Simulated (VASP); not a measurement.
## NaFeF2: single point with PBE+U

The system is NaFeF2, a slab with vacuum.

```xyz
4
Lattice="3.0208 0.0000 0.0000 -1.4861 2.7387 0.0000 0.0000 0.0000 13.8055" Properties=species:S:1:pos:R:3 pbc="T T T"
Na    2.8698    0.1671    0.8789
Fe   -0.0133    1.6250    3.7083
F     1.4696    2.4550    4.6181
F     1.4194    0.7280    2.7127
```

```json
{
  "Program": "VASP 6.6.1",
  "Task": "single point",
  "Functional": "PBE",
  "Potentials or basis": "VASP PAW PBE potentials, release 64 (Na_pv, Fe, F)",
  "Cutoff": "520 eV",
  "k mesh": "7 × 7 × 1",
  "Occupations": "fermi-dirac, width 0.018 eV",
  "Spin": "no spin polarisation",
  "Hubbard terms": "Fe d U = 4.42 eV"
}
```

```yaml
Largest_force: 1.122 eV/Å
Band_gap_on_the_k_mesh: zero (an odd number of electrons rules out a gap without spin polarisation)
```

Forces on the atoms (eV/Å):
```
Na   0.018 -0.030 -0.418
Fe  -0.890 -0.485  0.269
F    0.319  0.811  0.707
F    0.553 -0.296 -0.558
```

Levels at points of the mesh, in eV from the Fermi level:
```tsv
k point	band 12	band 13	band 14	band 15	band 16	band 17	band 18	band 19
(0.00, 0.00, 0.00)	-4.13	-4.06	-3.43	-2.36	0.22	0.71	0.95	2.09
```

Eigenvalues of the final occupation matrices:
| site | spin | trace | eigenvalues |
| --- | --- | --- | --- |
| site 2 d | 1 | 3.22 | 0.14 0.19 0.96 0.97 0.97 |
| site 2 d | 2 | 3.22 | 0.14 0.19 0.96 0.97 0.97 |

Wall time 44 s on 1 thread of Intel(R) Xeon(R) 6975P-C (Granite Rapids), with other jobs on the host, peak memory 0.26 GiB.

Caveat: an odd number of electrons without spin polarisation forces a metal; a magnetic or distorted state may lie lower; the run has no spin polarisation; U without spin polarisation on a metal has little footing. Spin polarisation is off, so any magnetic state and its effect on volume and gap are missing.
